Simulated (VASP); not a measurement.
Input of a VASP 6.6.1 run:

Contents of INCAR:

```
ALGO = Normal ; EDIFF = 1E-7
ENCUT = 520 ; GGA = PE
ISIF = 2 ; ISMEAR = 0
LASPH = True ; LCHARG = True
LELF = True ; LREAL = False
LVHAR = True ; LWAVE = False
NBANDS = 11 ; NELM = 60
PREC = Accurate ; SIGMA = 0.1
```

Contents of KPOINTS:

```
k-points
0
Gamma
  6 6 4
```

POSCAR

```
BeH4
1.0
    2.4475891566      0.0000000000      0.0000000000
    0.0000000000      2.4475891566      0.0000000000
    0.0000000000      0.0000000000      4.9944379259
Be H
1 4
Direct
    0.5000000000      0.5000000000      0.5000000000
    0.0000000000      0.5000000000      0.7020709034
    0.5000000000      0.0000000000      0.7020709034
    0.0000000000      0.5000000000      0.2979290966
    0.5000000000      0.0000000000      0.2979290966
```

Potentials or basis: VASP PAW PBE potentials, release 64 (Be, H).

Run with:

```sh
$ cat potpaw_PBE.64/Be/POTCAR potpaw_PBE.64/H/POTCAR > POTCAR
$ mpirun -np 1 vasp_std > vasp.out
```

(1) What does it give for the band gap on the k mesh?

(2) What does it give for the largest force?

(3) What does it give for the pressure?

Results:

(1) zero (bands 3 and 4 overlap by 7.41 eV).

(2) 0.006 eV/Å.

(3) -0.2 GPa.

Caveat: the k points lie up to 0.43 Å⁻¹ apart, too coarse for converged energies and pressures of a metal.

Run time: the PBE single point behind this (5 atoms in its input) took 9.5 s (wall time) on one MPI rank of AMD EPYC 7R13 (Zen 3). The host was shared, so the time is rough.
